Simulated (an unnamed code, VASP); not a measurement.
NbP: VASP beside the unnamed code

The input INCAR:

```
SYSTEM = NbP
ALGO     = Fast           ! electronic algorithm
EDIFF    = 1E-6           ! SCF threshold, eV
ENCUT    = 520            ! plane-wave cutoff, eV
GGA      = PE             ! functional
ISIF     = 2              ! what is computed and relaxed
ISMEAR   = 0              ! smearing method
LASPH    = .TRUE.         ! aspherical terms in the spheres
LCHARG   = .FALSE.        ! write CHGCAR
LREAL    = .FALSE.        ! projectors in reciprocal space
LWAVE    = .FALSE.        ! write WAVECAR
NBANDS   = 26             ! bands
NELM     = 60             ! most SCF steps
PREC     = Accurate       ! precision mode
SIGMA    = 0.15           ! smearing width, eV
```

Contents of KPOINTS:

```
k-points
0
G
  14 14 14
  0 0 0
```

POSCAR

```
NbP
1.0
   -1.6735234225      1.6735234225      5.7139822311
    1.6735234225     -1.6735234225      5.7139822311
    1.6735234225      1.6735234225     -5.7139822311
Nb P
2 2
Direct
    0.7500346828      0.7500346828      0.0000000000
    0.5000346828      0.0000346828      0.5000000000
    0.3325938922      0.3325938922      0.0000000000
    0.0825938922      0.5825938922      0.5000000000
```

Input for the unnamed code:

```yaml
crystal:
  lattice:
    - [-1.6735234225, 1.6735234225, 5.7139822311]
    - [1.6735234225, -1.6735234225, 5.7139822311]
    - [1.6735234225, 1.6735234225, -5.7139822311]
  atoms:
    - { symbol: Nb, position: [0.7500346828, 0.7500346828, 0.0] }
    - { symbol: Nb, position: [0.5000346828, 3.46828e-05, 0.5] }
    - { symbol: P, position: [0.3325938922, 0.3325938922, 0.0] }
    - { symbol: P, position: [0.0825938922, 0.5825938922, 0.5] }
basis:
  ecutwfc: 420
kpoints:
  mp_grid: { grid: [14, 14, 14] }
hamiltonian:
  xc: pbe
scf:
  occupations: { method: gaussian, width: 0.15 }
output:
  forces: true
  stress: true
  eigenvalues: true
  write_density: true
  write_potential: true
  elf: true
  volumetric_format: npy
```

Alike in both runs: task single point; functional PBE; k mesh 14 × 14 × 14; occupations gaussian, width 0.15 eV; no spin polarisation.

|  | VASP | unnamed code |
| --- | --- | --- |
| version | VASP 6.6.1 | unnamed code |
| potentials or method | VASP PAW PBE potentials, release 64 (Nb_sv, P) | scalar-relativistic, plane waves, PAW |
| plane-wave cutoff (eV) | 520 | 420 |
| valence electrons in the cell | 36 | 36 |

|  | VASP | unnamed code | unnamed code less VASP |
| --- | --- | --- | --- |
| gap on the k mesh at the Fermi level (eV) | none | none | - |
| pressure (GPa) | -0.4 | 0.0 | +0.38 |

A gap of «none» marks a metal or a gap that the smearing closes. The functional is the same, so the differences come from potentials, cutoffs and numerics.

Cost of the runs:

|  | VASP | unnamed code |
| --- | --- | --- |
| wall time | not given | 23 s |
| run on | 1 core | 2 threads |
| processor | virtual AMD Turin | Intel Xeon Platinum 8488C (Sapphire Rapids) |
| launch command | `mpirun -np 1 vasp_std > vasp.out` | `dft run input.yaml --threads 2 --pin off --max-ram 5120MiB --backend cpu --events-out ev --progress --plain --runs-dir out` |

Each run was timed once on a shared host, so it is rough. A run may also have computed things that aren't shown. The unnamed code was a development build. These times show the scale of the cost.
